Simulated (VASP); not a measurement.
Set up this calculation in VASP 6.6.1, as the native input.

* Task: single point
* Functional: r2SCAN
* Potentials or basis: VASP PAW PBE potentials, release 64 (Ce, O)
* Cutoff: 520 eV
* k mesh: 8 × 8 × 8
* Occupations: gaussian, width 0.05 eV
* Spin: no spin polarisation
* Dipole correction: no
* Further INCAR settings: ALGO = Normal; EDIFF = 1e-07; NBANDS = 19

The system is CeO2.

```
CELL_PARAMETERS angstrom
0.00000 2.75446 2.75446
2.75446 0.00000 2.75446
2.75446 2.75446 0.00000
ATOMIC_POSITIONS crystal
Ce 0.00000 0.00000 0.00000
O 0.25000 0.25000 0.25000
O 0.75000 0.75000 0.75000
```

These files were run (other wordings do the same):

POSCAR

```
CeO2
1.0
    0.0000000000      2.7544595049      2.7544595049
    2.7544595049      0.0000000000      2.7544595049
    2.7544595049      2.7544595049      0.0000000000
Ce O
1 2
Direct
    0.0000000000      0.0000000000      0.0000000000
    0.2500000000      0.2500000000      0.2500000000
    0.7500000000      0.7500000000      0.7500000000
```

INCAR.step1

```
SYSTEM = CeO2
PREC = Accurate ; ENCUT = 520
ISMEAR = 0 ; SIGMA = 0.05
LREAL = .FALSE. ; LASPH = .TRUE.
NELM = 60 ; NBANDS = 19
GGA = PE ; ALGO = Normal
EDIFF = 1E-4 ; LWAVE = .TRUE.
LCHARG = .FALSE.
```

INCAR.step2

```
SYSTEM = CeO2
PREC = Accurate ; ENCUT = 520
EDIFF = 1E-7 ; ISMEAR = 0
SIGMA = 0.05 ; LREAL = .FALSE.
LASPH = .TRUE. ; NELM = 60
ALGO = Normal ; ISIF = 2
LWAVE = .FALSE. ; LCHARG = .TRUE.
METAGGA = R2SCAN ; LMIXTAU = .TRUE.
LELF = .TRUE. ; LVHAR = .TRUE.
NBANDS = 19 ; ISTART = 1
```

KPOINTS

```
Automatic mesh
0
G
  8 8 8
  0 0 0
```

Potentials or basis: VASP PAW PBE potentials, release 64 (Ce, O).

Launch:

```console
$ cat potpaw_PBE.64/Ce/POTCAR potpaw_PBE.64/O/POTCAR > POTCAR
$ cp INCAR.step1 INCAR
$ mpirun -np 1 vasp_std > vasp.out
$ cp INCAR.step2 INCAR
$ mpirun -np 1 vasp_std > vasp.out
```

It gave:

| Quantity | Value |
| --- | --- |
| Pressure | -7.1 GPa |
| Band gap on the k mesh | 2.03 eV (least direct gap 2.15 eV) |

Caveat: the cell stands under tension; the PAW data sets were made with another functional, which shifts forces and pressure a little; spin-orbit coupling is left out, which moves the levels of the heavy elements.

Wall time 92 s on 1 thread of AMD EPYC 9R45 96-Core Processor (Zen 5), on a shared host, peak memory 0.17 GiB.
